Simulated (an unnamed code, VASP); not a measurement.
C in VASP and in the unnamed code

```
C
1.0
     2.29387    0.00000    0.00000
    -1.14693    2.13607    0.00000
     0.00000    0.00000    8.56531
C
4
Direct
  0.88458 0.00000 0.00250
  0.11542 0.00000 0.50250
  0.21791 0.66667 0.00250
  0.78209 0.33333 0.50250
```

Change from the starting cell: mode 4 frozen in at -0.285 Å, normal strain along x -0.0700.

Alike in both runs: task single point; functional PBE; k mesh 18 × 18 × 6; occupations gaussian, width 0.15 eV; no spin polarisation.

|  | VASP | unnamed code |
| --- | --- | --- |
| version | VASP 6.6.1 | unnamed code |
| potentials or method | VASP PAW PBE potentials, release 64 (C) | scalar-relativistic, plane waves, PAW |
| plane-wave cutoff (eV) | 520 | 520 |
| valence electrons in the cell | 16 | 16 |

```csv
,VASP,unnamed code,unnamed code less VASP
gap on the k mesh at the Fermi level (eV),0.86,0.86,0.000
least direct gap on the mesh (eV),0.87,0.87,-0.003
pressure (GPa),28.9,28.5,-0.37
"traceless stress, the component that is largest in VASP (GPa)",45.19,44.88,-0.310
rms of the force components (eV/Å),0.797,0.791,-0.0059
```

Atom by atom the forces differ by 0.006 eV/Å (rms over components). Both programs put the cell under a high pressure, so it lies far from rest at this level. The functional is the same, so the differences come from potentials, cutoffs and numerics.

How long it took:

- unnamed code: 23 s of wall time on 2 threads of an Arm Neoverse N1, started by `dft run input.yaml --threads 2 --pin off --max-ram 4096MiB --backend cpu --events-out ev --progress --plain --runs-dir out`.

Each run was timed once on a host shared with other jobs, which can slow it. A time includes anything else that the run computed. The unnamed code was a development build. These times show the scale of the cost.
